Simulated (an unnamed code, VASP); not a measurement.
**WCl in VASP and in the unnamed code**

Contents of INCAR:

```
SYSTEM = WCl
ALGO     = Normal         ! electronic algorithm
EDIFF    = 1E-7           ! SCF threshold, eV
EDIFFG   = -0.08          ! ionic threshold
ENCUT    = 500            ! plane-wave cutoff, eV
GGA      = PE             ! functional
GGA_COMPAT= .False.      
IBRION   = 2              ! ionic algorithm
ISIF     = 3              ! what is computed and relaxed
ISMEAR   = 0              ! smearing method
LASPH    = .True.         ! aspherical terms in the spheres
LCHARG   = .False.        ! write CHGCAR
LREAL    = .False.        ! projectors in reciprocal space
LWAVE    = .False.        ! write WAVECAR
NELM     = 120            ! most SCF steps
NELMIN   = 4            
NSW      = 36             ! ionic steps
PREC     = Accurate       ! precision mode
SIGMA    = 0.2            ! smearing width, eV
```

The input KPOINTS:

```
k-points
0
Gamma
  5 5 5
  0 0 0
```

POSCAR

```
WCl
1.0
    3.7287295600      0.0000000000      0.0000000000
    0.0000000000      3.7287295600      0.0000000000
    0.0000000000      0.0000000000      3.7287295600
W Cl
1 1
Direct
    0.0000000000      0.0000000000      0.0000000000
    0.5000000000      0.5000000000      0.5000000000
```

Input for the unnamed code:

```yaml
crystal:
  lattice:
    - [3.72872956, 0.0, 0.0]
    - [0.0, 3.72872956, 0.0]
    - [0.0, 0.0, 3.72872956]
  atoms:
    - { symbol: W, position: [0.0, 0.0, 0.0] }
    - { symbol: Cl, position: [0.5, 0.5, 0.5] }
basis:
  ecutwfc: 420
kpoints:
  mp_grid: { grid: [5, 5, 5] }
hamiltonian:
  xc: pbe
scf:
  occupations: { method: gaussian, width: 0.2 }
  lower_state_search: "off"
output:
  forces: true
  stress: true
  eigenvalues: true
relax:
  adjacent_minimum: "off"
  f_tol: 0.08
  max_steps: 16
  cell: { stress_tol: 0.8 }
```

Alike in both runs: task relaxation of cell and atoms; functional PBE; k mesh 5 × 5 × 5; occupations gaussian, width 0.2 eV; no spin polarisation.

```csv
,VASP,unnamed code
version,VASP 6.6.1,unnamed code
potentials or method,"VASP PAW PBE potentials, release 64 (W_sv, Cl), cutoff 500 eV","scalar-relativistic, plane waves, PAW"
valence electrons in the cell,21,21
```

|  | VASP | unnamed code | unnamed code less VASP |
| --- | --- | --- | --- |
| gap on the k mesh at the Fermi level, each at its own relaxed structure (eV) | none | none | - |
| relaxed volume (Å³/atom) | 14.78 | 14.75 | -0.030 |
| relaxed cell length with the largest relative difference (Å) | 3.092 | 3.090 | -0.0021 |

A gap of «none» marks a metal or a gap that the smearing closes.

Neither program's run includes spin-orbit coupling. Noted on VASP's run: the volume moved by over 15 %.

Run times:

|  | VASP | unnamed code |
| --- | --- | --- |
| wall time | not given | 5 s |
| run on | 1 core | 1 thread |
| processor | Intel Xeon Platinum 8259CL (Skylake/Cascade Lake) | Arm Neoverse V2 |
| launch command | `mpirun -np 1 vasp_std > vasp.out` | `dft run input.yaml --threads 1 --pin off --max-ram 2560MiB --backend cpu --events-out ev --progress --plain --runs-dir out` |

Each run was timed once on a host shared with other jobs, which can slow it. The unnamed code's time covers its whole relaxation, of 7 steps. The unnamed code was a development build. These times show the scale of the cost.
